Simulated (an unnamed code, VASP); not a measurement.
**One calculation of Ti3Si, two programs**

```
CELL_PARAMETERS angstrom
0.00000 3.10797 2.98365
3.10797 0.00000 2.98365
3.10797 3.10797 0.00000
ATOMIC_POSITIONS crystal
Ti 0.75000 0.75000 0.75000
Ti 0.25000 0.25000 0.25000
Ti 0.00000 0.00000 0.00000
Si 0.50000 0.50000 0.50000
```

Change from the starting cell: strain -0.0400 x Voigt [0, 0, 1, 0, 0, 0], atoms carried along.

Alike in both runs: task single point; functional PBEsol; k mesh 14 × 14 × 14; occupations gaussian, width 0.15 eV; collinear spin.

|  | VASP | unnamed code |
| --- | --- | --- |
| version | VASP 6.6.1 | unnamed code |
| potentials or method | VASP PAW PBE potentials, release 64 (Ti_sv, Si) | scalar-relativistic, plane waves, PAW |
| plane-wave cutoff (eV) | 520 | 420 |
| valence electrons in the cell | 40 | 40 |

The unnamed code gave:

```
gap on the k mesh at the Fermi level (eV)                     : none
pressure (GPa)                                                : 6.2
traceless stress, the component that is largest in VASP (GPa) : 1.16
net moment per atom (μB)                                      : 0.28
size of the moment on the site where the two differ most (μB) : 0.58
```

Problem. Estimate VASP's values.

Solution. gap on the k mesh at the Fermi level (eV): none; pressure (GPa): 6.0; traceless stress, the component that is largest in VASP (GPa): 1.15; net moment per atom (μB): 0.28; size of the moment on the site where the two differ most (μB): 0.61.

VASP's potentials were made for PBE, not for PBEsol. Site moments also hang on the region over which each program counts them. A gap of «none» marks a metal or a gap that the smearing closes.

Cost of the runs:

|  | VASP | unnamed code |
| --- | --- | --- |
| wall time | not given | 43 s |
| run on | 4 cores (one MPI rank each) | 1 thread |
| processor | Intel Xeon Platinum 8259CL (Skylake/Cascade Lake) | Intel Xeon Platinum 8488C (Sapphire Rapids) |
| launch command | `mpirun -np 4 vasp_std > vasp.out` | `dft run input.yaml --threads 1 --pin off --max-ram 2560MiB --backend cpu --events-out ev --progress --plain --runs-dir out` |

Each run was timed once on a host shared with other jobs, which can slow it. A time includes anything else that the run computed. The unnamed code was a development build.
